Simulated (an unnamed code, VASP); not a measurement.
**Two plane-wave programs on HgTe**

The input INCAR:

```
SYSTEM = HgTe
PREC = Accurate
ENCUT = 520
EDIFF = 1E-7
ISMEAR = -1
SIGMA = 0.15
LREAL = .False.
LASPH = .True.
NELM = 60
ALGO = Fast
ISIF = 2
LWAVE = .False.
LCHARG = .False.
GGA = PE
NBANDS = 16
```

Contents of KPOINTS:

```
regular mesh
0
Gamma
  12 12 12
  0 0 0
```

Contents of POSCAR:

```
HgTe
1.0
    0.0000000000      3.3041388192      3.3041388192
    3.3041388192      0.0000000000      3.3041388192
    3.3041388192      3.3041388192      0.0000000000
Hg Te
1 1
Direct
    0.0000000000      0.0000000000      0.0000000000
    0.7500000000      0.7500000000      0.7500000000
```

Input for the unnamed code:

```yaml
crystal:
  lattice:
    - [0.0, 3.3041388192, 3.3041388192]
    - [3.3041388192, 0.0, 3.3041388192]
    - [3.3041388192, 3.3041388192, 0.0]
  atoms:
    - { symbol: Hg, position: [0.0, 0.0, 0.0] }
    - { symbol: Te, position: [0.75, 0.75, 0.75] }
basis:
  ecutwfc: 420
kpoints:
  mp_grid: { grid: [12, 12, 12] }
hamiltonian:
  xc: pbe
scf:
  occupations: { method: fermi_dirac, width: 0.15 }
output:
  forces: true
  stress: true
  eigenvalues: true
```

Alike in both runs: task single point; functional PBE; k mesh 12 × 12 × 12; occupations fermi-dirac, width 0.15 eV; no spin polarisation.

```csv
,VASP,unnamed code
version,VASP 6.6.1,unnamed code
potentials or method,"VASP PAW PBE potentials, release 64 (Hg, Te)","scalar-relativistic, plane waves, PAW"
plane-wave cutoff (eV),520,420
valence electrons in the cell,18,36
```

```tsv
	VASP	unnamed code	unnamed code less VASP
gap on the k mesh at the Fermi level (eV)	none	none	-
pressure (GPa)	0.8	0.7	-0.05
```

A gap of «none» marks a metal or a gap that the smearing closes. The functional is the same, so the differences come from potentials, cutoffs and numerics. VASP's potentials hold 18 valence electrons a cell and the unnamed code's 36, so a difference there can come from the potentials and not from the codes.

Spin-orbit coupling is off throughout.

Run times:

|  | unnamed code | VASP |
| --- | --- | --- |
| wall time | 6.7 s | not given |
| run on | 1 thread | 1 core |
| processor | Intel Xeon Platinum 8488C (Sapphire Rapids) | virtual AMD Turin |
| launch command | `dft run input.yaml --threads 1 --pin off --max-ram 3072MiB --backend cpu --events-out ev --progress --plain --runs-dir out` | `mpirun -np 1 vasp_std > vasp.out` |

Each run was timed once on a shared host, so it is rough. A time includes anything else that the run computed. The unnamed code was a development build.
